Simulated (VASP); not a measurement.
Wanted: the native input for a VASP 6.6.1 run.

```
Task                   : single point
Functional             : PBE
Potentials or basis    : VASP PAW PBE potentials, release 64 (Eu, O)
Cutoff                 : 600 eV
k mesh                 : 8 × 8 × 6
Occupations            : gaussian, width 0.05 eV
Spin                   : collinear spin, ferromagnetic start
Starting moments       : [7.0, 7.0, 0.0, 0.0] μB
Dipole correction      : no
Further INCAR settings : ALGO = Normal; EDIFF = 1e-06; NBANDS = 35
```

The structure of EuO lies in POSCAR:

```
EuO
1.0
    0.0000000000      2.5302957811     -2.5302957811
    0.0000000000      2.5302957811      2.5302957811
    5.0605915622      0.0000000000      0.0000000000
Eu O
2 2
Direct
    0.0000000000      0.0000000000      0.0000000000
    0.5000000000      0.5000000000      0.5000000000
    0.0000000000      1.0000000000      0.5000000000
    0.5000000000      1.5000000000      1.0000000000
```

One way to write it, as run:

INCAR

```
SYSTEM = EuO
PREC     = Accurate       ! precision mode
ENCUT    = 600            ! plane-wave cutoff, eV
EDIFF    = 1E-6           ! SCF threshold, eV
ISMEAR   = 0              ! smearing method
SIGMA    = 0.05           ! smearing width, eV
LREAL    = .False.        ! projectors in reciprocal space
LASPH    = .True.         ! aspherical terms in the spheres
NELM     = 200            ! most SCF steps
ALGO     = Normal         ! electronic algorithm
ISIF     = 2              ! what is computed and relaxed
LWAVE    = .False.        ! write WAVECAR
LCHARG   = .True.         ! write CHGCAR
ISPIN    = 2              ! spin polarisation
MAGMOM   = 7 7 0 0        ! initial moments
LORBIT   = 11             ! projections on sites
LMAXMIX  = 6              ! l up to which the mixer works
GGA      = PE             ! functional
LELF     = .True.         ! ELF
LVHAR    = .True.       
NBANDS   = 35             ! bands
GGA_COMPAT= .False.
```

KPOINTS

```
Automatic mesh
0
Gamma
  8 8 6
  0 0 0
```

Potentials or basis: VASP PAW PBE potentials, release 64 (Eu, O).

Launch:

```console
$ cat potpaw_PBE.64/Eu/POTCAR potpaw_PBE.64/O/POTCAR > POTCAR
$ mpirun -np 1 vasp_std > vasp.out
```

It gave:

```yaml
Pressure: -0.1 GPa
Net_moment: 13.90 μB per cell
Site_moments: Eu +6.58; O -0.10 μB
Valence_electrons_inside_the_program's_atomic_spheres: Eu 14.83; O 4.96
```

Run time: 5 min on 1 thread of Oxide Virtual Turin-like Processor, with other jobs on the host, peak memory 0.37 GiB.
